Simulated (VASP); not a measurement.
Nb3C2: single point with PBE

The system is Nb3C2.

```
Nb C
1.0
     4.46975    0.08134    0.08424
    -0.07940    4.43368   -0.22184
    -0.09197   -1.84892    6.71466
Nb C
6 4
Direct
  0.49997 0.86635 0.97356
  0.50000 0.19996 0.65010
  0.00002 0.37029 0.98726
  0.49998 0.53379 0.32641
  0.00000 0.69995 0.65000
  0.00009 0.02975 0.31272
  0.99999 0.86854 0.98430
  0.99999 0.19997 0.64998
  0.50000 0.69994 0.64999
  0.99996 0.53146 0.31568
```

* Program: VASP 6.6.1
* Task: single point
* Functional: PBE
* Potentials or basis: VASP PAW PBE potentials, release 64 (Nb_sv, C)
* Cutoff: 520 eV
* k mesh: 4 × 4 × 2
* Occupations: gaussian, width 0.1 eV
* Spin: no spin polarisation
* Dipole correction: no
* Further INCAR settings: ALGO = Normal; EDIFF = 1e-06; NBANDS = 58

```
Pressure               : -0.4 GPa
Largest force          : 0.012 eV/Å
Band gap on the k mesh : zero (bands 47 and 48 overlap by 0.80 eV)
```

Forces in eV/Å, atoms in the order of the input:
```
Nb   0.003 -0.002 -0.009
Nb   0.000  0.003 -0.004
Nb  -0.001 -0.001  0.002
Nb   0.001  0.000  0.012
Nb  -0.001  0.000 -0.002
Nb  -0.003 -0.002 -0.001
C   -0.001  0.002  0.001
C    0.000  0.000  0.000
C    0.000  0.000 -0.001
C    0.001  0.000  0.001
```

Stress tensor (GPa, compression positive):
```
-0.23  0.05  0.01
 0.05 -0.41 -0.03
 0.01 -0.03 -0.57
```

Levels at points of the mesh, in eV from the Fermi level:
```csv
k point,band 44,band 45,band 46,band 47,band 48,band 49,band 50,band 51
"(0.00, 0.00, 0.00)",-0.76,-0.61,-0.44,-0.43,-0.36,-0.19,1.01,1.02
"(0.50, 0.00, 0.00)",-1.42,-1.40,-0.71,-0.06,0.06,0.68,0.99,1.57
"(0.00, 0.50, 0.00)",-1.77,-0.27,-0.13,0.09,0.24,0.38,1.18,1.52
"(0.50, 0.50, 0.00)",-0.90,-0.61,-0.60,-0.32,0.16,1.64,1.83,1.85
"(0.00, 0.00, 0.50)",-1.51,-1.26,-0.89,-0.72,0.14,0.75,1.13,1.52
"(0.50, 0.00, 0.50)",-1.53,-0.98,-0.33,0.36,0.61,0.61,0.94,1.18
"(0.00, 0.50, 0.50)",-1.78,-0.32,-0.27,0.17,0.20,0.40,1.25,1.55
"(0.50, 0.50, 0.50)",-0.90,-0.62,-0.60,-0.29,0.14,1.74,1.84,1.90
```

Wall time 91 s on 1 thread of Intel(R) Xeon(R) 6975P-C (Granite Rapids) (shared host), peak memory 0.3 GiB.

Caveat: the k points lie up to 0.47 Å⁻¹ apart, too coarse for converged energies and pressures of a metal.
